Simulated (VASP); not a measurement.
A run of VASP 6.6.1:

The input INCAR:

```
PREC = Accurate
ENCUT = 520
EDIFF = 1E-8
ISMEAR = -1
SIGMA = 0.08
LREAL = F
LASPH = T
NELM = 80
ALGO = Normal
ISIF = 2
LWAVE = F
LCHARG = F
GGA = PE
LEFG = T
NBANDS = 22
```

File KPOINTS:

```
Automatic mesh
0
Gamma
  11 11 11
```

The input POSCAR:

```
Rh
1.0
    0.0000000000      2.7336589449      2.7336589449
    2.7336589449      0.0000000000      2.7336589449
    2.7336589449      2.7336589449      0.0000000000
Rh
2
Direct
    0.0000000000      0.0000000000      0.0000000000
    0.2500000000      0.2500000000      0.2500000000
```

Potentials or basis: VASP PAW PBE potentials, release 64 (Rh_pv).

The run is started by

```sh
$ cat potpaw_PBE.64/Rh_pv/POTCAR > POTCAR
$ mpirun -np 1 vasp_std > vasp.out
```

Hardware: 1 thread of AMD EPYC 7R13, with other jobs on the host.

Estimate the wall time of this run.

Wall time 91 s on 1 thread of AMD EPYC 7R13, on a shared host, peak memory 0.16 GiB. Counts: scf iterations 15, k points 56.
